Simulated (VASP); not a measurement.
# NbP (P-6m2) in VASP: a series of runs

The runs below take NbP through single point, relaxation of cell and atoms, with PBE.

Program: VASP 6.6.1. These are calculated values, not measurements. Logs are shortened: lines on timing, memory, paths and dates and some standing lists are left out, and cuts for length are marked.

**1. The cell of the first run**

Symmetry: P-6m2, No. 187, hexagonal system. The conventional cell has a = 3.330 Å, b = 3.330 Å, c = 3.342 Å, α = 90.00°, β = 90.00°, γ = 120.00°. Within 3.4 Å of Nb (site symmetry -6m2) lie 6 P at 2.55 Å and 8 Nb at 3.33 to 3.34 Å. P (site symmetry -6m2) has 6 Nb at 2.55 Å and 8 P at 3.33 to 3.34 Å within 3.4 Å.

**2. Single point, PBE**

INCAR

```
SYSTEM = NbP
PREC     = Accurate       ! precision mode
ENCUT    = 520            ! plane-wave cutoff, eV
EDIFF    = 1E-6           ! SCF threshold, eV
ISMEAR   = 0              ! smearing method
SIGMA    = 0.1            ! smearing width, eV
LREAL    = .FALSE.        ! projectors in reciprocal space
LASPH    = .TRUE.         ! aspherical terms in the spheres
NELM     = 60             ! most SCF steps
ALGO     = Normal         ! electronic algorithm
ISIF     = 2              ! what is computed and relaxed
LWAVE    = .FALSE.        ! write WAVECAR
LCHARG   = .TRUE.         ! write CHGCAR
GGA      = PE             ! functional
LELF     = .TRUE.         ! ELF
LVHAR    = .TRUE.       
NBANDS   = 16             ! bands
```

KPOINTS

```
regular mesh
0
G
  18 18 16
  0 0 0
```

POSCAR

```
NbP
1.0
    3.3297064094      0.0000000000      0.0000000000
   -1.6648532047      2.8836103377      0.0000000000
    0.0000000000      0.0000000000      3.3417191836
Nb P
1 1
Direct
    0.0000000000      0.0000000000      0.5000000000
    0.6666666667      0.3333333333      0.0000000000
```

Potentials or basis: VASP PAW PBE potentials, release 64 (Nb_sv, P).

Run with:

```sh
> cat potpaw_PBE.64/Nb_sv/POTCAR potpaw_PBE.64/P/POTCAR > POTCAR
> mpirun -np 1 vasp_std > vasp.out
```

OUTCAR:

```text
SYSTEM = NbP
   PREC = Accurate
   ENCUT = 520
   EDIFF = 1E-6
   ISMEAR = 0
   LREAL = .FALSE.
   LASPH = .TRUE.
   NELM = 60
   ISIF = 2
   GGA = PE

 ion  position               nearest neighbor table
   1  0.000  0.000  0.500-   2 2.55   2 2.55   2 2.55   2 2.55   2 2.55   2 2.55
   2  0.667  0.333  0.000-   1 2.55   1 2.55   1 2.55   1 2.55   1 2.55   1 2.55

  LATTYP: Found a hexagonal cell.
 ALAT       =     3.3297064094
 C/A-ratio  =     1.0036077578

  Lattice vectors:

 A1 = (   3.3297064094,   0.0000000000,   0.0000000000)
 A2 = (  -1.6648532047,   2.8836103377,   0.0000000000)
 A3 = (   0.0000000000,   0.0000000000,   3.3417191836)

Analysis of symmetry for initial positions (statically):
=====================================================================
 Subroutine PRICEL returns:
 Original cell was already a primitive cell.

 Routine SETGRP: Setting up the symmetry group for a
 hexagonal supercell.

 Subroutine GETGRP returns: Found 12 space group operations
 (whereof 12 operations were pure point group operations)
 out of a pool of 24 trial point group operations.

The static configuration has the point symmetry D_3h.

Analysis of symmetry for dynamics (positions and initial velocities):
=====================================================================
 Subroutine PRICEL returns:
 Original cell was already a primitive cell.

 Routine SETGRP: Setting up the symmetry group for a
 hexagonal supercell.

 Subroutine GETGRP returns: Found 12 space group operations
 (whereof 12 operations were pure point group operations)
 out of a pool of 24 trial point group operations.

The dynamic configuration has the point symmetry D_3h.

 Subroutine INISYM returns: Found 12 space group operations
 (whereof 12 operations are pure point group operations),
 and found     1 'primitive' translations

----------------------------------------------------------------------------------------

                                     Primitive cell

  volume of cell :      32.0858

  direct lattice vectors                    reciprocal lattice vectors
     3.329706409  0.000000000  0.000000000     0.300326779  0.173393747  0.000000000
    -1.664853205  2.883610338  0.000000000     0.000000000  0.346787493  0.000000000
     0.000000000  0.000000000  3.341719184     0.000000000  0.000000000  0.299247167

  length of vectors
     3.329706409  3.329706409  3.341719184     0.346787493  0.346787493  0.299247167
[... 80 lines left out ...]
   NELM   =     60;   NELMIN=  2; NELMDL= -5     # of ELM steps
   EDIFF  = 0.1E-05   stopping-criterion for ELM
   LREAL  =      F    real-space projection
   EDIFFG = 0.1E-04   stopping-criterion for IOM
   NSW    =      0    number of steps for IOM
   IBRION =     -1    ionic relax: 0-MD 1-quasi-New 2-CG
   NFREE  =      0    steps in history (QN), initial steepest desc. (CG)
   ISIF   =      2    stress and relaxation
   ISYM   =      2    0-nonsym 1-usesym 2-fastsym
   POTIM  = 0.5000    time-step for ionic-motion
   TEBEG  =    0.0;   TEEND  =   0.0 temperature during run
   PSTRESS=    0.0 pullay stress
   NELECT =      18.0000    total number of electrons
   NUPDOWN=      -1.0000    fix difference up-down
   EMIN   =  10.00;   EMAX   =-10.00  energy-range for DOS
   EFERMI =   0.00;   METHOD = LEGACY
   ISMEAR =     0;   SIGMA  =   0.10  broadening in eV -4-tet -1-fermi 0-gaus
   EFERMI_NEDOS =   21; number of points for ismear=-14 and -15
   IALGO  =     38    algorithm
   IMIX   =      4    mixing-type and parameters
     AMIX     =   0.40;   BMIX     =  1.00
     AMIX_MAG =   1.60;   BMIX_MAG =  1.00
  volume/ion in A,a.u.               =      16.04       108.26
  Fermi-wavevector in a.u.,A,eV,Ry     =   1.350190  2.551489 24.803593  1.823013
  Thomas-Fermi vector in A             =   2.477715
   LORBIT       =      0    0 simple, 1 ext, 2 COOP (PROOUT), +10 PAW based schemes
   GGA     = PE    functional components
   LHFCALC =     F    Hartree Fock is set to
   AEXX    =    0.0000 exact exchange contribution
   IVDW    =     0    specifies the selected vdW correction
   LEPSILON=     F    determine dielectric tensor
   LRPA    =     F    only Hartree local field effects (RPA)
 non-spin polarized calculation
 Gauss-broadening in eV      SIGMA  =   0.10
  energy-cutoff  :      520.00
  volume of cell :       32.09
 maximum number of plane-waves:       889
 NGX is ok and might be reduce to    28

 number of electron      17.9999999 magnetization

 Free energy of the ion-electron system (eV)
  ---------------------------------------------------
  ext. energy  EPLUGINS =         0.00000000
  ---------------------------------------------------
  free energy    TOTEN  =       -17.63764559 eV

  energy without entropy =      -17.63532523  energy(sigma->0) =      -17.63648541

 E-fermi :  10.4120     XC(G=0): -12.0069

 val. band max:       10.4103641266   @ k =   0.0556  -0.0000   0.3125
 cond. band min:      10.4129894747   @ k =   0.5000  -0.0000   0.5000
 fundamental gap:      0.0026253481
 Fermi energy:        10.4119630037

 k-point     1 :       0.0000    0.0000    0.0000
  band No.  band energies     occupation
      1     -44.3520      2.00000
      2     -20.3968      2.00000
      3     -20.2487      2.00000
      4     -20.2487      2.00000
      5      -2.1056      2.00000
      6       7.7253      2.00000
[... 433 lines left out ...]
      3     -20.3595      2.00000
      4     -20.3436      2.00000
      5       0.2216      2.00000
      6       4.7624      2.00000
[... 8 lines left out ...]
     15      19.9821      0.00000
     16      22.2087      0.00000

 [... further k-points ...]

------------------------ aborting loop because EDIFF is reached ----------------------------------------

  FORCE on cell =-STRESS in cart. coord.  units (eV):
  Direction    XX          YY          ZZ          XY          YZ          ZX
  --------------------------------------------------------------------------------------
  -------------------------------------------------------------------------------------
  Total       -0.0680836     -0.0680836     -0.0863518      0.0000000      0.0000000      0.0000000
  in kB       -3.3997021     -3.3997021     -4.3119089      0.0000000      0.0000000      0.0000000
  external PRESSURE =      -3.7037710 kB  Pullay stress =       0.0000000 kB

 VOLUME and BASIS-vectors are now :
 -----------------------------------------------------------------------------
  energy-cutoff  :      520.00
  volume of cell :       32.09
      direct lattice vectors                 reciprocal lattice vectors
     3.329706409  0.000000000  0.000000000     0.300326779  0.173393747  0.000000000
    -1.664853205  2.883610338  0.000000000     0.000000000  0.346787493  0.000000000
     0.000000000  0.000000000  3.341719184     0.000000000  0.000000000  0.299247167

 POSITION                                       TOTAL-FORCE (eV/Angst)
 -----------------------------------------------------------------------------------
      0.00000      0.00000      1.67086         0.000000     -0.000000      0.000000
      1.66485      0.96120      0.00000        -0.000000      0.000000      0.000000
 -----------------------------------------------------------------------------------
    total drift:                                0.000000     -0.000000      0.000000

  FREE ENERGIE OF THE ION-ELECTRON SYSTEM (eV)
  ---------------------------------------------------
  free  energy   TOTEN  =       -17.6376455914 eV

  energy  without entropy=      -17.6353252293  energy(sigma->0) =      -17.63648541
```

Wall time 82 s (1 thread of Intel Xeon 6975P-C (Granite Rapids), shared host); peak memory 0.28 GiB.

What came out:

| Item | Value |
| --- | --- |
| Free energy | -17.6376 eV |
| Pressure | -0.4 GPa |
| Band gap on the k mesh | zero (bands 9 and 10 overlap by 0.52 eV) |

Levels at points of the mesh, in eV from the Fermi level:
| k point | band 5 | band 6 | band 7 | band 8 | band 9 | band 10 | band 11 | band 12 | band 13 | band 14 |
| --- | --- | --- | --- | --- | --- | --- | --- | --- | --- | --- |
| (0.00, 0.00, 0.00) | -12.52 | -2.69 | -1.99 | -1.99 | -0.25 | 1.82 | 1.82 | 4.69 | 4.69 | 5.64 |
| (0.50, 0.00, 0.00) | -10.17 | -5.88 | -2.82 | -2.26 | -0.43 | 1.08 | 3.17 | 3.74 | 5.15 | 6.31 |
| (0.00, 0.00, 0.50) | -10.38 | -6.52 | -1.35 | -1.35 | -0.22 | -0.22 | 2.54 | 3.58 | 3.58 | 8.00 |
| (0.50, 0.00, 0.50) | -10.03 | -4.84 | -4.15 | -3.08 | 0.00 | 2.97 | 3.32 | 4.30 | 5.99 | 7.08 |

**3. Relaxation of cell and atoms, PBE**

INCAR

```
PREC = Accurate
ENCUT = 600
EDIFF = 1E-6
ISMEAR = 0
SIGMA = 0.1
LREAL = False
LASPH = True
NELM = 60
ALGO = Normal
ISIF = 3
LWAVE = False
LCHARG = False
GGA = PE
IBRION = 2
NSW = 100
EDIFFG = -0.01
```

KPOINTS

```
regular mesh
0
Gamma
  18 18 16
```

POSCAR

```
NbP
1.0
    3.3424315740      0.0000000000      0.0000000000
   -1.6712157870      2.8946306535      0.0000000000
    0.0000000000      0.0000000000      3.3212445653
Nb P
1 1
Direct
    0.0000000000      0.0000000000      0.5000000000
    0.6666666667      0.3333333333      0.0000000000
```

Potentials or basis: VASP PAW PBE potentials, release 64 (Nb_sv, P).

Run with:

```sh
> cat potpaw_PBE.64/Nb_sv/POTCAR potpaw_PBE.64/P/POTCAR > POTCAR
> mpirun -np 1 vasp_std > vasp.out
```

It took 3.1 min on 1 thread of Intel Xeon 6975P-C (Granite Rapids), shared host; peak memory 0.31 GiB.

It converged, with:

```
Free energy                           : -17.6378 eV
Relaxed volume                        : 16.01 Å³/atom
Relaxed cell                          : a = 3.327 Å, b = 3.327 Å, c = 3.340 Å, α = 90.00°, β = 90.00°, γ = 120.00°
Space group after relaxing (to 0.1 Å) : P-6m2 (No. 187)
Energy gained by relaxing             : 0.6 meV/atom
Ionic steps                           : 5
Pressure after relaxing               : 0.0 GPa
Band gap on the k mesh                : zero (bands 9 and 10 overlap by 0.52 eV)
```

Step by step:
```tsv
step	energy change (eV)	largest force (eV/Å)	pressure (GPa)	volume (Å³)
1	0.0000	0.0000	-0.27	32.13
2	-0.0012	0.0000	0.17	32.01
3	-0.0012	0.0000	0.23	31.99
4	-0.0012	0.0000	-0.39	32.09
5	-0.0013	0.0000	0.00	32.02
```

Final structure:
```
CELL_PARAMETERS angstrom
3.32749 0.00000 0.00000
-1.66375 2.88169 0.00000
0.00000 0.00000 3.33967
ATOMIC_POSITIONS crystal
Nb 0.00000 0.00000 0.50000
P 0.66667 0.33333 0.00000
```

Levels at points of the mesh, in eV from the Fermi level:
```csv
k point,band 6,band 7,band 8,band 9,band 10,band 11,band 12,band 13
"(0.00, 0.00, 0.00)",-2.69,-2.00,-2.00,-0.25,1.82,1.82,4.71,4.71
"(0.50, 0.00, 0.00)",-5.89,-2.82,-2.27,-0.43,1.08,3.18,3.76,5.16
"(0.00, 0.00, 0.50)",-6.53,-1.35,-1.35,-0.23,-0.23,2.55,3.59,3.59
"(0.50, 0.00, 0.50)",-4.84,-4.16,-3.08,0.00,2.98,3.33,4.31,6.01
```

**4. Single point, PBE**

INCAR

```
PREC     = Accurate       # precision mode
ENCUT    = 500            # plane-wave cutoff, eV
EDIFF    = 1E-6           # SCF threshold, eV
ISMEAR   = 0              # smearing method
SIGMA    = 0.1            # smearing width, eV
LREAL    = False          # projectors in reciprocal space
LASPH    = True           # aspherical terms in the spheres
NELM     = 120            # most SCF steps
ALGO     = Normal         # electronic algorithm
ISIF     = 2              # what is computed and relaxed
LWAVE    = False          # write WAVECAR
LCHARG   = False          # write CHGCAR
GGA      = PE             # functional
NBANDS   = 16             # bands
GGA_COMPAT= False
```

KPOINTS is that of step 3.

POSCAR

```
NbP
1.0
    3.3297064094      0.0000000000      0.0000000000
   -1.6648532047      2.8836103377      0.0000000000
    0.0000000000      0.0000000000      3.3417191836
Nb P
1 1
Direct
    0.0000000000      0.0000000000      0.5000000000
    0.6666666667      0.3333333333      0.0000000000
```

Run with:

```sh
> cat potpaw_PBE.64/Nb_sv/POTCAR potpaw_PBE.64/P/POTCAR > POTCAR
> mpirun -np 1 vasp_std > vasp.out
```

Run time: 58 s. Hardware: 1 thread of Intel Xeon 8481C, shared host; peak memory 0.26 GiB.

The run converged. Its results:

```
Free energy            : -17.6376 eV
Pressure               : -0.4 GPa
Band gap on the k mesh : zero (bands 9 and 10 overlap by 0.52 eV)
```

Stress tensor (GPa, compression positive):
```
-0.36  0.00  0.00
 0.00 -0.36  0.00
 0.00  0.00 -0.45
```

Levels at points of the mesh, in eV from the Fermi level:
```csv
k point,band 5,band 6,band 7,band 8,band 9,band 10,band 11,band 12,band 13,band 14
"(0.00, 0.00, 0.00)",-12.52,-2.69,-1.99,-1.99,-0.25,1.82,1.82,4.69,4.69,5.64
"(0.50, 0.00, 0.00)",-10.17,-5.88,-2.82,-2.26,-0.43,1.08,3.17,3.74,5.15,6.31
"(0.00, 0.00, 0.50)",-10.38,-6.52,-1.35,-1.35,-0.22,-0.22,2.54,3.58,3.58,8.00
"(0.50, 0.00, 0.50)",-10.03,-4.84,-4.15,-3.08,0.00,2.97,3.32,4.30,5.99,7.08
```

**5. The runs side by side**

| task | cell | cutoff (eV) | gap on the mesh (eV) | pressure (GPa) |
| --- | --- | --- | --- | --- |
| single point | a = 3.330, b = 3.330, c = 3.342 Å, angles 90.0, 90.0, 120.0°, 2 atoms | 520 | none | -0.4 |
| relaxation of cell and atoms | relaxed from a = 3.342, b = 3.342, c = 3.321 Å, angles 90.0, 90.0, 120.0°, 2 atoms | 600 | none | 0.0 |
| single point | a = 3.330, b = 3.330, c = 3.342 Å, angles 90.0, 90.0, 120.0°, 2 atoms | 500 | none | -0.4 |

Alike in all rows: level PBE; potentials or basis VASP PAW PBE potentials, release 64 (Nb_sv, P); no spin polarisation; k mesh 18 × 18 × 16; smearing gaussian 0.1 eV.

Absolute energies hang on the potentials; compare differences alone.
